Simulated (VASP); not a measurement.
Set up this calculation in VASP 6.6.1, as the native input.

```
Task                   : single point
Functional             : LDA
Potentials or basis    : VASP PAW LDA potentials, release 64 (Ga_d, P)
Cutoff                 : 500 eV
k mesh                 : 8 × 8 × 8
Occupations            : gaussian, width 0.01 eV
Spin                   : no spin polarisation
Dipole correction      : no
Further INCAR settings : ALGO = Normal; EDIFF = 1e-06; NBANDS = 16
```

The structure of GaP lies in POSCAR:

```
GaP
1.0
    0.0000000000      2.6956666708      2.6956666708
    2.6956666708      0.0000000000      2.6956666708
    2.6956666708      2.6956666708      0.0000000000
Ga P
1 1
Direct
    0.0000000000      0.0000000000      0.0000000000
    0.7500000000      0.7500000000      0.7500000000
```

One way to write it, as run:

INCAR

```
SYSTEM = GaP
ALGO = Normal
EDIFF = 1E-6
ENCUT = 500
GGA = CA
GGA_COMPAT = .False.
ISIF = 2
ISMEAR = 0
LASPH = .True.
LCHARG = .False.
LREAL = .False.
LWAVE = .False.
NBANDS = 16
NELM = 120
PREC = Accurate
SIGMA = 0.01
```

KPOINTS

```
k-points
0
Gamma
  8 8 8
  0 0 0
```

Potentials or basis: VASP PAW LDA potentials, release 64 (Ga_d, P).

Command:

```bash
$ cat potpaw_LDA.64/Ga_d/POTCAR potpaw_LDA.64/P/POTCAR > POTCAR
$ mpirun -np 1 vasp_std > vasp.out
```

It gave:

The pressure is 0.1 GPa and the band gap on the k mesh is 1.43 eV (least direct gap 1.91 eV).

Run time: 18 s on 1 thread of AMD EPYC (Zen 3) (shared host), peak memory 0.12 GiB.
